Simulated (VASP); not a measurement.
Input of a VASP 6.6.1 run:

INCAR

```
SYSTEM = Ta4Al
ALGO     = Normal         ! electronic algorithm
EDIFF    = 1E-6           ! SCF threshold, eV
ENCUT    = 500            ! plane-wave cutoff, eV
GGA      = PE             ! functional
GGA_COMPAT= .FALSE.      
ISIF     = 2              ! what is computed and relaxed
ISMEAR   = 0              ! smearing method
LASPH    = .TRUE.         ! aspherical terms in the spheres
LCHARG   = .TRUE.         ! write CHGCAR
LELF     = .TRUE.         ! ELF
LREAL    = .FALSE.        ! projectors in reciprocal space
LVHAR    = .TRUE.       
LWAVE    = .FALSE.        ! write WAVECAR
NBANDS   = 32             ! bands
NELM     = 120            ! most SCF steps
PREC     = Accurate       ! precision mode
SIGMA    = 0.2            ! smearing width, eV
```

File KPOINTS:

```
k-points
0
G
  4 4 3
  0 0 0
```

File POSCAR:

```
Ta4Al
1.0
    5.4408802257      0.0000000000      0.0000000000
   -2.7204401128      4.7119404944      0.0000000000
    0.0000000000      0.0000000000      4.6841091261
Ta Al
4 1
Direct
    0.5000000000      0.0000000000      0.0000000000
    0.0000000000      0.5000000000      0.0000000000
    0.5000000000      0.5000000000      0.0000000000
    0.0000000000      0.0000000000      0.5000000000
    0.0000000000      0.0000000000      0.0000000000
```

Potentials or basis: VASP PAW PBE potentials, release 64 (Ta_pv, Al).

Command:

```sh
$ cat potpaw_PBE.64/Ta_pv/POTCAR potpaw_PBE.64/Al/POTCAR > POTCAR
$ mpirun -np 1 vasp_std > vasp.out
```

Question: Predict the band gap on the k mesh.

Answer: Zero (an odd number of electrons rules out a gap without spin polarisation).

Question: What does it give for the pressure?

Answer: 0.0 GPa.

Stress tensor (GPa, compression positive):
```
 0.01  0.00  0.00
 0.00  0.01  0.00
 0.00  0.00 -0.13
```

Caveat: the k points lie up to 0.45 Å⁻¹ apart, too coarse for converged energies and pressures of a metal; spin-orbit coupling is left out, which moves the levels of the heavy elements.

Run time: the PBE single point behind this (5 atoms in its input) needed 42 s on one MPI rank of Intel Xeon (Emerald Rapids). The host was shared with other jobs.
